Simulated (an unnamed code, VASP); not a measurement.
## YN in VASP and in the unnamed code

```
CELL_PARAMETERS angstrom
0.03679 2.45268 2.45268
2.45268 0.03679 2.45268
2.48947 2.48947 0.00000
ATOMIC_POSITIONS crystal
Y 0.00000 0.00000 0.00000
N 0.50000 0.50000 0.50000
```

Change from the starting cell: xy shear strain of +3 %, crystal datasets.

Alike in both runs: task electric field gradients; functional PBE; k mesh 15 × 15 × 15; occupations fermi-dirac, width 0.03 eV; no spin polarisation.

|  | VASP | unnamed code |
| --- | --- | --- |
| version | VASP 6.6.1 | unnamed code |
| potentials or method | VASP PAW PBE potentials, release 64 (Y_sv, N), cutoff 520 eV | all-electron PAW with datasets made for the crystal, scalar-relativistic |

```csv
,VASP,unnamed code,unnamed code less VASP
pressure (GPa),-0.1,0.1,+0.19
"traceless stress, the component that is largest in VASP (GPa)",-3.72,-3.72,+0.002
size of Vzz on the site where it differs most (V/Å²),7.7,8.5,+0.79
```

The unnamed code ran all-electron here, and VASP with PAW potentials.
